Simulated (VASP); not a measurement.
**LiBiSe2: relaxation of cell and atoms with r2SCAN**

Crystal: LiBiSe2.

```xyz
4
Lattice="2.0698 1.1950 6.6218 -2.0698 1.1950 6.6218 0.0000 -2.3901 6.6218" Properties=species:S:1:pos:R:3 pbc="T T T"
Li    2.0698    1.1950    6.6218
Bi    0.0000    0.0000    9.9326
Se    0.0000    0.0000    5.0667
Se    0.0000    0.0000   14.7986
```

| Quantity | Value |
| --- | --- |
| Program | VASP 6.6.1 |
| Task | relaxation of cell and atoms |
| Functional | r2SCAN |
| Potentials or basis | VASP PAW PBE potentials, release 64 (Li_sv, Bi_d, Se) |
| Cutoff | 600 eV |
| k mesh | 6 × 6 × 6 |
| Occupations | fermi-dirac, width 0.02 eV |
| Spin | no spin polarisation |
| Dipole correction | no |
| Further INCAR settings | ALGO = Normal; EDIFF = 1e-07; IBRION = 2; EDIFFG = -0.005; NSW = 80; ISIF = 3 |

The relaxed volume is 24.17 Å³/atom. The relaxed cell is a = 7.011 Å, b = 7.011 Å, c = 7.011 Å, α = 34.12°, β = 34.12°, γ = 34.12° and the space group after relaxing (to 0.1 Å) is R-3m (No. 166). The energy gained by relaxing is 1.5 meV/atom. The ionic steps are 6. The pressure after relaxing is 0.0 GPa and the largest force after relaxing is 0.005 eV/Å. The band gap on the k mesh is 1.38 eV.

Forces in eV/Å, atoms in the order of the input:
```
Li   0.000  0.000  0.000
Bi   0.000  0.000  0.000
Se   0.000  0.000 -0.005
Se   0.000  0.000  0.005
```

Step by step:
```csv
step,energy change (eV),largest force (eV/Å),pressure (GPa),volume (Å³)
1,0.0000,0.1256,-1.00,98.27
2,-0.0053,0.0449,0.38,96.10
3,-0.0060,0.0024,0.03,96.62
4,-0.0060,0.0010,0.00,96.67
5,-0.0060,0.0022,0.00,96.67
6,-0.0060,0.0045,0.00,96.67
```

Final structure:
```
Li Bi Se
1.0
     2.05676    1.18747    6.59669
    -2.05676    1.18747    6.59669
     0.00000   -2.37494    6.59669
Li Bi Se
1 1 2
Direct
  0.00000 0.00000 0.00000
  0.50000 0.50000 0.50000
  0.25482 0.25482 0.25482
  0.74518 0.74518 0.74518
```

Levels at points of the mesh, in eV from the valence-band top:
| k point | band 13 | band 14 | band 15 | band 16 | band 17 | band 18 |
| --- | --- | --- | --- | --- | --- | --- |
| (0.00, 0.00, 0.00) | -1.36 | -1.06 | -1.06 | 1.66 | 2.36 | 2.36 |
| (0.50, 0.00, 0.00) | -2.59 | -1.61 | -1.09 | 2.23 | 3.71 | 4.14 |
| (0.50, 0.50, 0.00) | -2.11 | -0.99 | -0.95 | 1.88 | 2.80 | 3.17 |
| (0.50, 0.50, 0.50) | -0.89 | -0.89 | 0.00 | 1.38 | 2.52 | 2.52 |

Wall time 24 min on 1 thread of Intel(R) Xeon(R) 6975P-C (Granite Rapids) (shared host), peak memory 0.54 GiB.

Caveat: the cutoff is under 1.25 times the usual one of these potentials, so pressure, stress and relaxed cells hold a basis-set (Pulay) error; the PAW data sets were made with another functional, which shifts forces and pressure a little; spin-orbit coupling is left out, which moves the levels of the heavy elements. A k mesh can miss the band edges.
